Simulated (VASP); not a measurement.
A run of VASP 6.6.1 is set up as follows.

INCAR

```
SYSTEM = NiO
PREC = Accurate
ENCUT = 600
EDIFF = 1E-6
ISMEAR = 0
SIGMA = 0.05
LREAL = .False.
LASPH = .True.
NELM = 200
ALGO = Normal
ISIF = 2
LWAVE = .False.
LCHARG = .False.
ISPIN = 2
MAGMOM = -0.07 -1.82 -0.11 -0.11
LORBIT = 11
LMAXMIX = 4
LDAU = .True.
LDAUTYPE = 2
LDAUL = 2 -1
LDAUU = 5.5 0
LDAUJ = 0 0
LDAUPRINT = 1
GGA = PS
NBANDS = 28
GGA_COMPAT = .False.
```

The input KPOINTS:

```
regular mesh
0
Gamma
  9 9 9
  0 0 0
```

The input POSCAR:

```
NiO
1.0
    0.0000000000      2.0913095100      2.0913095100
    2.0913095100      0.0000000000      2.0913095100
    4.1826190200      4.1826190200      0.0000000000
Ni O
2 2
Direct
    0.0000000000      0.0000000000      0.0000000000
    0.0000000000      0.0000000000      0.5000000000
    0.5000000000      0.5000000000      0.2500000000
    0.5000000000      0.5000000000      0.7500000000
```

Potentials or basis: VASP PAW PBE potentials, release 64 (Ni, O).

Launch:

```console
$ cat potpaw_PBE.64/Ni/POTCAR potpaw_PBE.64/O/POTCAR > POTCAR
$ mpirun -np 1 vasp_std > vasp.out
```

Question: Predict the net moment.

Answer: 0.00 μB per cell.

Question: Estimate the band gap on the k mesh.

Answer: 3.16 eV.

Question: Estimate the site moments.

Answer: Ni +1.70, -1.70; O +0.00 μB.

Stress tensor (GPa, compression positive):
```
-10.10  -0.09   0.09
 -0.09 -10.10   0.09
  0.09   0.09 -10.10
```

Caveat: the cell stands under tension; the PAW data sets were made with another functional, which shifts forces and pressure a little; an odd mesh through Γ misses points on the zone boundary, where band edges can lie.

Timing: the PBEsol+U single point behind this (4 atoms in its input) took 25 min on one MPI rank of virtual AMD Turin. The host was shared with other jobs, which can slow a run.
